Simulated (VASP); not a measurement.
# MoPd (P1) in VASP: further runs

Runs on MoPd. Level: LDA. Tasks: single point.

Everything below comes from runs of VASP 6.6.1. Logs are shortened: lines on timing, memory, paths and dates and some standing lists are left out, and cuts for length are marked.

**1. The cell of the first run**

The typed cell holds 2 atoms: a = 2.794 Å, b = 2.794 Å, c = 4.566 Å, α = 90.00°, β = 90.00°, γ = 120.00°.

**2. Single point, LDA**

File INCAR:

```
SYSTEM = MoPd
  PREC = Accurate
  ENCUT = 520
  EDIFF = 1E-6
  ISMEAR = -1
  SIGMA = 0.15
  LREAL = .FALSE.
  LASPH = .TRUE.
  NELM = 60
  ALGO = Normal
  ISIF = 2
  LWAVE = .FALSE.
  LCHARG = .FALSE.
  NBANDS = 19
```

File KPOINTS:

```
Automatic mesh
0
G
  8 8 4
  0 0 0
```

File POSCAR:

```
MoPd
1.0
    2.7939000000      0.0000000000      0.0000000000
   -1.3969500000      2.4195800000      0.0000000000
    0.0000000000      0.0000000000      4.5663700000
Mo Pd
1 1
Direct
    0.6702284523      0.3289700000      0.5247000000
    0.3378300000      0.6529100000      0.0016800000
```

Potentials or basis: VASP PAW LDA potentials, release 64 (Mo_sv, Pd).

Launch:

```sh
$ cat potpaw_LDA.64/Mo_sv/POTCAR potpaw_LDA.64/Pd/POTCAR > POTCAR
$ mpirun -np 1 vasp_std > vasp.out
```

OUTCAR:

```text
SYSTEM = MoPd
   PREC = Accurate
   ENCUT = 520
   EDIFF = 1E-6
   ISMEAR = -1
   LREAL = .FALSE.
   LASPH = .TRUE.
   NELM = 60
   ISIF = 2

 ion  position               nearest neighbor table
   1  0.670  0.329  0.525-   2 2.70   2 2.71   2 2.72   2 2.87   2 2.88   2 2.89
   2  0.338  0.653  0.002-   1 2.70   1 2.71   1 2.72   1 2.87   1 2.88   1 2.89

  LATTYP: Found a hexagonal cell.
 ALAT       =     2.7939000000
 C/A-ratio  =     1.6344071012

  Lattice vectors:

 A1 = (   2.7939000000,   0.0000000000,   0.0000000000)
 A2 = (  -1.3969500000,   2.4195800000,   0.0000000000)
 A3 = (   0.0000000000,   0.0000000000,   4.5663700000)

Analysis of symmetry for initial positions (statically):
=====================================================================
 Subroutine PRICEL returns:
 Original cell was already a primitive cell.

 Routine SETGRP: Setting up the symmetry group for a
 hexagonal supercell.

 Subroutine GETGRP returns: Found  1 space group operations
 (whereof  1 operations were pure point group operations)
 out of a pool of 24 trial point group operations.

The static configuration has the point symmetry C_1 .

Analysis of symmetry for dynamics (positions and initial velocities):
=====================================================================
 Subroutine PRICEL returns:
 Original cell was already a primitive cell.

 Routine SETGRP: Setting up the symmetry group for a
 hexagonal supercell.

 Subroutine GETGRP returns: Found  1 space group operations
 (whereof  1 operations were pure point group operations)
 out of a pool of 24 trial point group operations.

The dynamic configuration has the point symmetry C_1 .

 Subroutine INISYM returns: Found  1 space group operations
 (whereof  1 operations are pure point group operations),
 and found     1 'primitive' translations

----------------------------------------------------------------------------------------

                                     Primitive cell

  volume of cell :      30.8690

  direct lattice vectors                    reciprocal lattice vectors
     2.793900000  0.000000000  0.000000000     0.357922617  0.206647435  0.000000000
    -1.396950000  2.419580000  0.000000000     0.000000000  0.413294869  0.000000000
     0.000000000  0.000000000  4.566370000     0.000000000  0.000000000  0.218992329

  length of vectors
[... 72 lines left out ...]
 SYSTEM =  MoPd
   PREC   = accura    normal or accurate (medium, high low for compatibility)
   ISTART =      0    job   : 0-new  1-cont  2-samecut
   ICHARG =      2    charge: 1-file 2-atom 10-const
   ISPIN  =      1    spin polarized calculation?
   LNONCOLLINEAR =      F non collinear calculations
   LSORBIT =      F    spin-orbit coupling
   LASPH  =      T    aspherical Exc in radial PAW
   ENCUT  =  520.0 eV  38.22 Ry    6.18 a.u.   5.19  5.19  8.49*2*pi/ulx,y,z
   NELM   =     60;   NELMIN=  2; NELMDL= -5     # of ELM steps
   EDIFF  = 0.1E-05   stopping-criterion for ELM
   LREAL  =      F    real-space projection
   EDIFFG = 0.1E-04   stopping-criterion for IOM
   NSW    =      0    number of steps for IOM
   IBRION =     -1    ionic relax: 0-MD 1-quasi-New 2-CG
   NFREE  =      0    steps in history (QN), initial steepest desc. (CG)
   ISIF   =      2    stress and relaxation
   ISYM   =      2    0-nonsym 1-usesym 2-fastsym
   POTIM  = 0.5000    time-step for ionic-motion
   TEBEG  =    0.0;   TEEND  =   0.0 temperature during run
   PSTRESS=    0.0 pullay stress
   NELECT =      24.0000    total number of electrons
   NUPDOWN=      -1.0000    fix difference up-down
   EMIN   =  10.00;   EMAX   =-10.00  energy-range for DOS
   EFERMI =   0.00;   METHOD = LEGACY
   ISMEAR =    -1;   SIGMA  =   0.15  broadening in eV -4-tet -1-fermi 0-gaus
   EFERMI_NEDOS =   21; number of points for ismear=-14 and -15
   IALGO  =     38    algorithm
   IMIX   =      4    mixing-type and parameters
     AMIX     =   0.40;   BMIX     =  1.00
     AMIX_MAG =   1.60;   BMIX_MAG =  1.00
  volume/ion in A,a.u.               =      15.43       104.16
  Fermi-wavevector in a.u.,A,eV,Ry     =   1.505352  2.844702 30.831934  2.266083
  Thomas-Fermi vector in A             =   2.616212
   LORBIT       =      0    0 simple, 1 ext, 2 COOP (PROOUT), +10 PAW based schemes
   GGA     = CA    functional components
   LHFCALC =     F    Hartree Fock is set to
   AEXX    =    0.0000 exact exchange contribution
   IVDW    =     0    specifies the selected vdW correction
   LEPSILON=     F    determine dielectric tensor
   LRPA    =     F    only Hartree local field effects (RPA)
 non-spin polarized calculation
  energy-cutoff  :      520.00
  volume of cell :       30.87
 maximum number of plane-waves:       842
 NGX is ok and might be reduce to    24
   NGX = 11   NGY = 11   NGZ = 17

 number of electron      24.0000000 magnetization

 Free energy of the ion-electron system (eV)
  ---------------------------------------------------
  ext. energy  EPLUGINS =         0.00000000
  ---------------------------------------------------
  free energy    TOTEN  =       -18.55912424 eV

  energy without entropy =      -18.41281959  energy(sigma->0) =      -18.48597191

 E-fermi :  11.1020     XC(G=0): -13.4682

 val. band max:       11.1006616292   @ k =   0.1250   0.3750   0.0000
 cond. band min:      11.1716478957   @ k =  -0.2500   0.2500   0.2500
 fundamental gap:      0.0709862665
 Fermi energy:        11.1019639301

 k-point     1 :       0.0000    0.0000    0.0000
  band No.  band energies     occupation
      1     -49.6068      2.00000
      2     -23.9703      2.00000
      3     -23.1942      2.00000
      4     -23.1924      2.00000
      5       3.6207      2.00000
      6       5.4416      2.00000
[... 505 lines left out ...]
      6       6.0713      2.00000
[... 11 lines left out ...]
     18      21.5464      0.00000
     19      21.9957      0.00000

 [... further k-points ...]
[... 5 lines left out ...]
  --------------------------------------------------------------------------------------
  -------------------------------------------------------------------------------------
  Total       -2.7132680     -2.8302974     -1.9188718     -0.0403526      0.0421651     -0.0302053
  in kB     -140.8255109   -146.8996357    -99.5943277     -2.0944012      2.1884745     -1.5677305
  external PRESSURE =    -129.1064914 kB  Pullay stress =       0.0000000 kB

 VOLUME and BASIS-vectors are now :
 -----------------------------------------------------------------------------
  energy-cutoff  :      520.00
  volume of cell :       30.87
      direct lattice vectors                 reciprocal lattice vectors
     2.793900000  0.000000000  0.000000000     0.357922617  0.206647435  0.000000000
    -1.396950000  2.419580000  0.000000000     0.000000000  0.413294869  0.000000000
     0.000000000  0.000000000  4.566370000     0.000000000  0.000000000  0.218992329

 POSITION                                       TOTAL-FORCE (eV/Angst)
 -----------------------------------------------------------------------------------
      1.41300      0.79597      2.39597         0.049110     -0.071607     -0.706447
      0.03178      1.57977      0.00767        -0.049110      0.071607      0.706447
 -----------------------------------------------------------------------------------
    total drift:                               -0.000083     -0.000005      0.000153

  FREE ENERGIE OF THE ION-ELECTRON SYSTEM (eV)
  ---------------------------------------------------
  free  energy   TOTEN  =       -18.5591242394 eV

  energy  without entropy=      -18.4128195878  energy(sigma->0) =      -18.48597191
```

OSZICAR:

```text
N       E                     dE             d eps       ncg     rms          rms(c)
DAV:   1     0.204772026222E+03    0.20477E+03   -0.14327E+04  5016   0.129E+03
DAV:   2    -0.154465090851E+02   -0.22022E+03   -0.21504E+03  5370   0.372E+02
DAV:   3    -0.197663866014E+02   -0.43199E+01   -0.42854E+01  5694   0.559E+01
DAV:   4    -0.197890369702E+02   -0.22650E-01   -0.22646E-01  5531   0.411E+00
DAV:   5    -0.197893269273E+02   -0.28996E-03   -0.28995E-03  5564   0.482E-01    0.157E+01
DAV:   6    -0.188077242056E+02    0.98160E+00   -0.39148E+00  5472   0.163E+01    0.598E+00
DAV:   7    -0.188958340939E+02   -0.88110E-01   -0.37728E+00  5334   0.131E+01    0.449E+00
DAV:   8    -0.185680173897E+02    0.32782E+00   -0.18402E+00  5259   0.870E+00    0.129E+00
DAV:   9    -0.185603138076E+02    0.77036E-02   -0.40847E-02  5466   0.169E+00    0.345E-01
DAV:  10    -0.185591291126E+02    0.11847E-02   -0.63981E-03  5472   0.586E-01    0.780E-02
DAV:  11    -0.185591259948E+02    0.31178E-05   -0.13463E-04  5505   0.950E-02    0.191E-02
DAV:  12    -0.185591241879E+02    0.18069E-05   -0.71273E-06  5520   0.226E-02    0.100E-02
DAV:  13    -0.185591242394E+02   -0.51510E-07   -0.45287E-07  3042   0.568E-03
   1 F= -.18559124E+02 E0= -.18485972E+02  d E =-.146305E+00
```

Wall time 41 s (1 thread of Intel Xeon Platinum 8488C (Sapphire Rapids), shared host); peak memory 0.2 GiB.

What came out:

- Free energy: -18.5591 eV
- Pressure: -12.9 GPa
- Largest force: 0.712 eV/Å
- Band gap on the k mesh: zero (band 12 reaches 12.00 eV, above the bottom of band 13 at 10.16 eV)

Forces in eV/Å, atoms in the order of the input:
```
Mo   0.049 -0.072 -0.706
Pd  -0.049  0.072  0.706
```

**3. Single point, LDA**

File INCAR:

```
PREC = Accurate
ENCUT = 520
EDIFF = 1E-6
ISMEAR = -1
SIGMA = 0.15
LREAL = False
LASPH = True
NELM = 60
ALGO = Normal
ISIF = 2
LWAVE = False
LCHARG = True
LELF = True
LVHAR = True
NBANDS = 19
```

File KPOINTS:

```
Automatic mesh
0
Gamma
  8 8 4
```

Edit POSCAR of step 2 so:

```diff
@@ -8,3 +8,3 @@
 Direct
-    0.6702284523      0.3289700000      0.5247000000
+    0.6559115477      0.3289700000      0.5247000000
     0.3378300000      0.6529100000      0.0016800000
```

Potentials or basis: VASP PAW LDA potentials, release 64 (Mo_sv, Pd).

Launch:

```sh
$ cat potpaw_LDA.64/Mo_sv/POTCAR potpaw_LDA.64/Pd/POTCAR > POTCAR
$ mpirun -np 1 vasp_std > vasp.out
```

Wall time 44 s (1 thread of Intel Xeon Platinum 8488C (Sapphire Rapids), shared host); peak memory 0.2 GiB.

It converged, with:

```yaml
Free_energy: -18.5547 eV
Pressure: -12.8 GPa
Largest_force: 0.734 eV/Å
Band_gap_on_the_k_mesh: zero (band 12 reaches 12.01 eV, above the bottom of band 13 at 10.16 eV)
```

Forces in eV/Å, atoms in the order of the input:
```
Mo   0.173 -0.070 -0.710
Pd  -0.173  0.070  0.710
```

Stress tensor (GPa, compression positive):
```
-14.05  -0.75  -0.55
 -0.75 -14.65   0.23
 -0.55   0.23  -9.82
```

Levels at points of the mesh, in eV from the Fermi level:
```
           k point  band 10  band 11  band 12  band 13  band 14  band 15
(0.00, 0.00, 0.00)    -2.37    -2.26    -0.54    -0.52     0.77     2.17
(0.50, 0.00, 0.00)    -1.87    -1.06    -0.79     2.13     2.91     4.12
(0.00, 0.50, 0.00)    -1.92    -1.08    -0.79     2.11     2.93     4.12
(0.50, 0.50, 0.00)    -2.15    -1.15    -0.80     2.10     3.06     4.13
(0.00, 0.00, 0.50)    -2.52    -2.50    -1.76    -0.08     0.00     2.16
(0.50, 0.00, 0.50)    -0.83    -0.82     0.90     1.23     2.34     3.70
(0.00, 0.50, 0.50)    -0.82    -0.78     0.91     1.27     2.29     3.66
(0.50, 0.50, 0.50)    -0.82    -0.52     0.89     1.49     2.04     3.46
```

(Part 1 of 2 ends here.)
